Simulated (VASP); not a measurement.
Wanted: the native input for a VASP 6.6.1 run.

* Task: single point
* Functional: PBE
* Potentials or basis: VASP PAW PBE potentials, release 64 (Ga_d, Pt, Cl)
* Cutoff: 500 eV
* k mesh: 3 × 3 × 3
* Occupations: gaussian, width 0.15 eV
* Spin: no spin polarisation
* Dipole correction: no
* Further INCAR settings: ALGO = Normal; EDIFF = 1e-06; NBANDS = 41

The structure of Ga2PtCl4 lies in POSCAR:

```
Ga2PtCl4
1.0
    2.7566438361      1.5915490608      6.7633609752
   -2.7566438361      1.5915490608      6.7633609752
    0.0000000000     -3.1830981216      6.7633609752
Ga Pt Cl
2 1 4
Direct
    0.3754078241      0.3754078241      0.3754078241
    0.6245921759      0.6245921759      0.6245921759
    0.5000000000      0.5000000000      0.5000000000
    0.0000000000      0.0000000000      0.5000000000
    0.5000000000      0.0000000000      0.0000000000
    0.0000000000      0.5000000000      0.0000000000
    0.0000000000      0.0000000000      0.0000000000
```

The cell was generated, and may not be a known phase.

The input as run:

INCAR

```
SYSTEM = Ga2PtCl4
PREC = Accurate
ENCUT = 500
EDIFF = 1E-6
ISMEAR = 0
SIGMA = 0.15
LREAL = .FALSE.
LASPH = .TRUE.
NELM = 120
ALGO = Normal
ISIF = 2
LWAVE = .FALSE.
LCHARG = .TRUE.
GGA = PE
LELF = .TRUE.
LVHAR = .TRUE.
NBANDS = 41
GGA_COMPAT = .FALSE.
```

KPOINTS

```
Automatic mesh
0
G
  3 3 3
  0 0 0
```

Potentials or basis: VASP PAW PBE potentials, release 64 (Ga_d, Pt, Cl).

The run is started by

```console
$ cat potpaw_PBE.64/Ga_d/POTCAR potpaw_PBE.64/Pt/POTCAR potpaw_PBE.64/Cl/POTCAR > POTCAR
$ mpirun -np 1 vasp_std > vasp.out
```

It gave:

```
Pressure               : 0.2 GPa
Largest force          : 0.054 eV/Å
Band gap on the k mesh : zero (bands 32 and 33 overlap by 0.08 eV)
```

Caveat: the k points lie up to 0.45 Å⁻¹ apart; spin-orbit coupling is left out, which moves the levels of the heavy elements.

Run time: 3 min on 1 thread of Intel Xeon 8481C (shared host), peak memory 0.4 GiB.
